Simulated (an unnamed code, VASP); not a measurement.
## ZnO: VASP beside the unnamed code

```
CELL_PARAMETERS angstrom
3.27185 0.00000 0.00000
-1.63593 2.83351 0.00000
0.00000 0.00000 17.50000
ATOMIC_POSITIONS crystal
Zn 0.33333 0.66667 0.25714
Zn 0.00000 0.00000 0.48686
O 0.66667 0.33333 0.25714
O 0.33333 0.66667 0.48686
```

Alike in both runs: task single point; functional PBE; dispersion D3(BJ); k mesh 9 × 9 × 1; occupations gaussian, width 0.05 eV; no spin polarisation.

```csv
,VASP,unnamed code
version,VASP 6.6.1,unnamed code
potentials or method,"VASP PAW PBE potentials, release 64 (Zn, O), cutoff 520 eV","scalar-relativistic, plane waves, PAW"
valence electrons in the cell,36,36
```

VASP gave:

```
gap on the k mesh at the Fermi level (eV) : 1.31
least direct gap on the mesh (eV)         : 1.31
rms of the force components (eV/Å)        : 0.036
```

**Question.** What did the unnamed code give for the same quantities?

**Answer.** gap on the k mesh at the Fermi level (eV): 1.30; least direct gap on the mesh (eV): 1.30; rms of the force components (eV/Å): 0.036.

Time and hardware:

- unnamed code: 4 s of wall time on 1 thread of an AMD EPYC 7R43 (Zen 3), started by `dft run input.yaml --threads 1 --pin off --max-ram 3072MiB --backend cpu --events-out ev --progress --plain --runs-dir out`.

Each run was timed once on a host shared with other jobs, which can slow it. A run may also have computed things that aren't shown. The unnamed code was a development build.
